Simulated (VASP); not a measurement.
# Yb (Im-3m) in VASP: notebook

Yb is run at these levels: PBE; tasks: single point.

Everything below comes from runs of VASP 6.6.1. Logs are shortened: lines on timing, memory, paths and dates and some standing lists are left out, and cuts for length are marked.

## 1. The cell of the first run

The structure is cubic, space group Im-3m (No. 229). Conventional cell: a = 4.049 Å, b = 4.049 Å, c = 4.049 Å, α = 90.00°, β = 90.00°, γ = 90.00°. Within 4.6 Å of Yb (site symmetry m-3m) lie 14 Yb at 3.51 to 4.05 Å.

This isn't the form of Yb at room conditions, which is fcc.

## 2. Single point, PBE (33.19 Å³/atom)

INCAR reads:

```
SYSTEM = Yb
PREC = Accurate
ENCUT = 520
EDIFF = 1E-6
ISMEAR = -1
SIGMA = 0.05
LREAL = .FALSE.
LASPH = .TRUE.
NELM = 80
ALGO = Normal
ISIF = 2
LWAVE = .FALSE.
LCHARG = .TRUE.
GGA = PE
LELF = .TRUE.
LVHAR = .TRUE.
NBANDS = 18
```

KPOINTS reads:

```
Automatic mesh
0
G
  15 15 15
  0 0 0
```

POSCAR reads:

```
Yb
1.0
   -2.0245849070      2.0245849070      2.0245849070
    2.0245849070     -2.0245849070      2.0245849070
    2.0245849070      2.0245849070     -2.0245849070
Yb
1
Direct
    0.0000000000      0.0000000000      0.0000000000
```

Potentials or basis: VASP PAW PBE potentials, release 64 (Yb).

Command:

```sh
cat potpaw_PBE.64/Yb/POTCAR > POTCAR
mpirun -np 1 vasp_std > vasp.out
```

OUTCAR:

```text
SYSTEM = Yb
   PREC = Accurate
   ENCUT = 520
   EDIFF = 1E-6
   ISMEAR = -1
   LREAL = .FALSE.
   LASPH = .TRUE.
   NELM = 80
   ISIF = 2
   GGA = PE

 ion  position               nearest neighbor table
   1  0.000  0.000  0.000-

  LATTYP: Found a body centered cubic cell.
 ALAT       =     4.0491698140

  Lattice vectors:

 A1 = (  -2.0245849070,   2.0245849070,   2.0245849070)
 A2 = (   2.0245849070,  -2.0245849070,   2.0245849070)
 A3 = (   2.0245849070,   2.0245849070,  -2.0245849070)

Analysis of symmetry for initial positions (statically):
=====================================================================
 Subroutine PRICEL returns:
 Original cell was already a primitive cell.

 Routine SETGRP: Setting up the symmetry group for a
 body centered cubic supercell.

 Subroutine GETGRP returns: Found 48 space group operations
 (whereof 48 operations were pure point group operations)
 out of a pool of 48 trial point group operations.

The static configuration has the point symmetry O_h .

Analysis of symmetry for dynamics (positions and initial velocities):
=====================================================================
 Subroutine PRICEL returns:
 Original cell was already a primitive cell.

 Routine SETGRP: Setting up the symmetry group for a
 body centered cubic supercell.

 Subroutine GETGRP returns: Found 48 space group operations
 (whereof 48 operations were pure point group operations)
 out of a pool of 48 trial point group operations.

The dynamic configuration has the point symmetry O_h .

 Subroutine INISYM returns: Found 48 space group operations
 (whereof 48 operations are pure point group operations),
 and found     1 'primitive' translations

----------------------------------------------------------------------------------------

                                     Primitive cell

  volume of cell :      33.1946

  direct lattice vectors                    reciprocal lattice vectors
    -2.024584907  2.024584907  2.024584907     0.000000000  0.246964204  0.246964204
     2.024584907 -2.024584907  2.024584907     0.246964204  0.000000000  0.246964204
     2.024584907  2.024584907 -2.024584907     0.246964204  0.246964204  0.000000000

  length of vectors
     3.506683923  3.506683923  3.506683923     0.349260127  0.349260127  0.349260127

  position of ions in fractional coordinates (direct lattice)
     0.000000000  0.000000000  0.000000000

  ion indices of the primitive-cell ions
   primitive index   ion index
                 1           1

----------------------------------------------------------------------------------------

 KPOINTS: Automatic mesh

Automatic generation of k-mesh.
 Grid dimensions read from file:
 generate k-points for:   15   15   15

 Generating k-lattice:

  Cartesian coordinates                     Fractional coordinates (reciprocal lattice)
     0.000000000  0.016464280  0.016464280     0.066666667  0.000000000  0.000000000
     0.016464280  0.000000000  0.016464280     0.000000000  0.066666667  0.000000000
     0.016464280  0.016464280  0.000000000     0.000000000  0.000000000  0.066666667

  Length of vectors
     0.023284008  0.023284008  0.023284008

  Shift w.r.t. Gamma in fractional coordinates (k-lattice)
     0.000000000  0.000000000  0.000000000

 Subroutine IBZKPT returns following result:
 ===========================================

 Found    120 irreducible k-points:

 Following reciprocal coordinates:
            Coordinates               Weight
  0.000000  0.000000  0.000000      1.000000
  0.066667  0.000000  0.000000     12.000000
  0.133333  0.000000  0.000000     12.000000
  0.200000  0.000000  0.000000     12.000000
  0.266667  0.000000  0.000000     12.000000
  0.333333  0.000000  0.000000     12.000000
[... 16 lines left out ...]
  0.333333  0.200000  0.000000     48.000000
  0.400000  0.200000  0.000000     24.000000
 [... further k-points ...]
   k-points           NKPTS =    120   k-points in BZ     NKDIM =    120   number of bands    NBANDS=     18
   number of dos      NEDOS =    301   number of ions     NIONS =      1
   total plane-waves  NPLWV =  21952
   dimension x,y,z NGX =    28 NGY =   28 NGZ =   28
   dimension x,y,z NGXF=    56 NGYF=   56 NGZF=   56
   ions per type =               1
   NGX,Y,Z   is equivalent  to a cutoff of  13.27, 13.27, 13.27 a.u.
   NGXF,Y,Z  is equivalent  to a cutoff of  26.55, 26.55, 26.55 a.u.
 SYSTEM =  Yb
   PREC   = accura    normal or accurate (medium, high low for compatibility)
   ISTART =      0    job   : 0-new  1-cont  2-samecut
   ICHARG =      2    charge: 1-file 2-atom 10-const
   ISPIN  =      1    spin polarized calculation?
   LNONCOLLINEAR =      F non collinear calculations
   LSORBIT =      F    spin-orbit coupling
   LASPH  =      T    aspherical Exc in radial PAW
   ENCUT  =  520.0 eV  38.22 Ry    6.18 a.u.   6.52  6.52  6.52*2*pi/ulx,y,z
   NELM   =     80;   NELMIN=  2; NELMDL= -5     # of ELM steps
   EDIFF  = 0.1E-05   stopping-criterion for ELM
   LREAL  =      F    real-space projection
[... 7 lines left out ...]
   TEBEG  =    0.0;   TEEND  =   0.0 temperature during run
   PSTRESS=    0.0 pullay stress
   NELECT =      24.0000    total number of electrons
   NUPDOWN=      -1.0000    fix difference up-down
   EMIN   =  10.00;   EMAX   =-10.00  energy-range for DOS
   EFERMI =   0.00;   METHOD = LEGACY
   ISMEAR =    -1;   SIGMA  =   0.05  broadening in eV -4-tet -1-fermi 0-gaus
   EFERMI_NEDOS =   21; number of points for ismear=-14 and -15
   IALGO  =     38    algorithm
   IMIX   =      4    mixing-type and parameters
     AMIX     =   0.40;   BMIX     =  1.00
     AMIX_MAG =   1.60;   BMIX_MAG =  1.00
  volume/ion in A,a.u.               =      33.19       224.01
  Fermi-wavevector in a.u.,A,eV,Ry     =   1.469341  2.776652 29.374473  2.158963
  Thomas-Fermi vector in A             =   2.584730
   LORBIT       =      0    0 simple, 1 ext, 2 COOP (PROOUT), +10 PAW based schemes
   GGA     = PE    functional components
   LHFCALC =     F    Hartree Fock is set to
   AEXX    =    0.0000 exact exchange contribution
   IVDW    =     0    specifies the selected vdW correction
   LEPSILON=     F    determine dielectric tensor
   LRPA    =     F    only Hartree local field effects (RPA)
 non-spin polarized calculation
  energy-cutoff  :      520.00
  volume of cell :       33.19
 maximum number of plane-waves:       935
 NGX is ok and might be reduce to    28
   NGX = 13   NGY = 13   NGZ = 13

 number of electron      24.0000013 magnetization

 Free energy of the ion-electron system (eV)
  ---------------------------------------------------
  ext. energy  EPLUGINS =         0.00000000
  ---------------------------------------------------
  free energy    TOTEN  =        -3.58126342 eV

  energy without entropy =       -3.56883674  energy(sigma->0) =       -3.57505008

 E-fermi :   1.7986     XC(G=0):  -9.7964

 val. band max:        1.7843518785   @ k =  -0.4000  -0.4667   0.2667
 cond. band min:       1.8176826748   @ k =  -0.3333  -0.4000   0.0667
 fundamental gap:      0.0333307963
 Fermi energy:         1.7985744737

 k-point     1 :       0.0000    0.0000    0.0000
  band No.  band energies     occupation
      1     -49.8510      2.00000
      2     -21.9766      2.00000
      3     -21.9766      2.00000
      4     -21.9766      2.00000
      5      -3.4885      2.00000
      6       1.3494      1.99975
[... 10 lines left out ...]
     17       6.8564      0.00000
     18      13.0336      0.00000

 k-point     2 :       0.0667    0.0000    0.0000
  band No.  band energies     occupation
      1     -49.8498      2.00000
      2     -21.9968      2.00000
      3     -21.9830      2.00000
      4     -21.9767      2.00000
      5      -3.3695      2.00000
      6       1.3497      1.99975
[... 10 lines left out ...]
     17       6.8545      0.00000
     18      13.1638      0.00000

 k-point     3 :       0.1333    0.0000    0.0000
  band No.  band energies     occupation
      1     -49.8466      2.00000
      2     -22.0535      2.00000
      3     -22.0010      2.00000
      4     -21.9768      2.00000
      5      -3.0220      2.00000
      6       1.3507      1.99974
[... 10 lines left out ...]
     17       6.8625      0.00000
     18      13.4536      0.00000

 k-point     4 :       0.2000    0.0000    0.0000
  band No.  band energies     occupation
      1     -49.8419      2.00000
      2     -22.1355      2.00000
      3     -22.0273      2.00000
      4     -21.9771      2.00000
      5      -2.4763      2.00000
      6       1.3533      1.99973
[... 10 lines left out ...]
     17       6.9105      0.00000
     18      13.4786      0.00000

 k-point     5 :       0.2667    0.0000    0.0000
  band No.  band energies     occupation
      1     -49.8365      2.00000
      2     -22.2277      2.00000
      3     -22.0574      2.00000
      4     -21.9774      2.00000
      5      -1.7866      2.00000
      6       1.3583      1.99970
[... 10 lines left out ...]
     17       7.0255      0.00000
     18      12.8189      0.00000

 k-point     6 :       0.3333    0.0000    0.0000
  band No.  band energies     occupation
      1     -49.8312      2.00000
      2     -22.3140      2.00000
      3     -22.0860      2.00000
      4     -21.9777      2.00000
      5      -1.0422      2.00000
      6       1.3587      1.99970
[... 307 lines left out ...]
 k-point    21 :       0.2000    0.2000    0.0000
  band No.  band energies     occupation
      1     -49.8300      2.00000
      2     -22.2987      2.00000
      3     -22.0973      2.00000
      4     -22.0114      2.00000
      5      -0.7829      2.00000
      6       1.3506      1.99974
[... 10 lines left out ...]
     17       7.8392      0.00000
     18      11.3345      0.00000

 k-point    22 :       0.2667    0.2000    0.0000
  band No.  band energies     occupation
      1     -49.8262      2.00000
      2     -22.3369      2.00000
      3     -22.1378      2.00000
      4     -22.0174      2.00000
      5      -0.0500      2.00000
      6       1.3539      1.99973
[... 10 lines left out ...]
     17       8.6587      0.00000
     18      10.4800      0.00000

 k-point    23 :       0.3333    0.2000    0.0000
  band No.  band energies     occupation
      1     -49.8236      2.00000
      2     -22.3591      2.00000
      3     -22.1701      2.00000
      4     -22.0201      2.00000
      5       0.5512      2.00000
      6       1.3586      1.99970
[... 10 lines left out ...]
     17       9.1259      0.00000
     18      10.0312      0.00000

 k-point    24 :       0.4000    0.2000    0.0000
  band No.  band energies     occupation
      1     -49.8226      2.00000
      2     -22.3661      2.00000
      3     -22.1824      2.00000
      4     -22.0210      2.00000
      5       0.7888      2.00000
      6       1.3623      1.99968
[... 10 lines left out ...]
     17       8.9474      0.00000
     18      10.2328      0.00000

 [... further k-points ...]

------------------------ aborting loop because EDIFF is reached ----------------------------------------

  FORCE on cell =-STRESS in cart. coord.  units (eV):
  Direction    XX          YY          ZZ          XY          YZ          ZX
  --------------------------------------------------------------------------------------
  -------------------------------------------------------------------------------------
  Total        0.1041823      0.1041823      0.1041823      0.0000000      0.0000000     -0.0000000
  in kB        5.0284790      5.0284790      5.0284790      0.0000000      0.0000000     -0.0000000
  external PRESSURE =       5.0284790 kB  Pullay stress =       0.0000000 kB

 VOLUME and BASIS-vectors are now :
 -----------------------------------------------------------------------------
  energy-cutoff  :      520.00
  volume of cell :       33.19
      direct lattice vectors                 reciprocal lattice vectors
    -2.024584907  2.024584907  2.024584907     0.000000000  0.246964204  0.246964204
     2.024584907 -2.024584907  2.024584907     0.246964204  0.000000000  0.246964204
     2.024584907  2.024584907 -2.024584907     0.246964204  0.246964204  0.000000000

 POSITION                                       TOTAL-FORCE (eV/Angst)
 -----------------------------------------------------------------------------------
      0.00000      0.00000      0.00000         0.000000      0.000000      0.000000
 -----------------------------------------------------------------------------------
    total drift:                               -0.000000     -0.000000      0.000000

  FREE ENERGIE OF THE ION-ELECTRON SYSTEM (eV)
  ---------------------------------------------------
  free  energy   TOTEN  =        -3.5812634201 eV

  energy  without entropy=       -3.5688367375  energy(sigma->0) =       -3.57505008
```

It took 2.5 min on 1 thread of Intel Xeon Platinum 8488C (Sapphire Rapids), shared host; peak memory 0.23 GiB.

Results:

```yaml
Free_energy: -3.5813 eV
Pressure: 0.5 GPa
Band_gap_on_the_k_mesh: zero (bands 12 and 13 overlap by 0.68 eV)
```

Caveat: spin-orbit coupling is left out, which moves the levels of the heavy elements. Spin polarisation is off, so any magnetic state and its effect on volume and gap are missing.

## 3. Single point, PBE (33.89 Å³/atom)

This run uses another cell than the first one, of 33.89 Å³/atom.

INCAR reads:

```
SYSTEM = Yb
PREC = Accurate ; ENCUT = 520
EDIFF = 1E-6 ; ISMEAR = -1
SIGMA = 0.05 ; LREAL = .False.
LASPH = .True. ; NELM = 80
ALGO = Normal ; ISIF = 2
LWAVE = .False. ; LCHARG = .False.
GGA = PE ; NBANDS = 18
```

KPOINTS reads:

```
regular mesh
0
Gamma
  15 15 15
  0 0 0
```

POSCAR reads:

```
Yb
1.0
   -2.0385480028      2.0385480028      2.0385480028
    2.0385480028     -2.0385480028      2.0385480028
    2.0385480028      2.0385480028     -2.0385480028
Yb
1
Direct
    0.0000000000      0.0000000000      0.0000000000
```

Potentials or basis: VASP PAW PBE potentials, release 64 (Yb).

Command:

```sh
cat potpaw_PBE.64/Yb/POTCAR > POTCAR
mpirun -np 1 vasp_std > vasp.out
```

It took 2.2 min on 1 thread of Intel Xeon Platinum 8488C (Sapphire Rapids), shared host; peak memory 0.23 GiB.

Results (log left out):

* Free energy: -3.5833 eV
* Pressure: 0.0 GPa
* Band gap on the k mesh: zero (bands 12 and 13 overlap by 0.67 eV)

Levels at points of the mesh, in eV from the Fermi level:
```tsv
k point	band 10	band 11	band 12	band 13	band 14	band 15
(0.00, 0.00, 0.00)	-0.30	-0.30	-0.27	3.00	3.00	3.00
```

Caveat: spin-orbit coupling is left out, which moves the levels of the heavy elements. Spin polarisation is off, so any magnetic state and its effect on volume and gap are missing.

The gap in the log of VASP goes by the Fermi energy; the results here count the filled bands.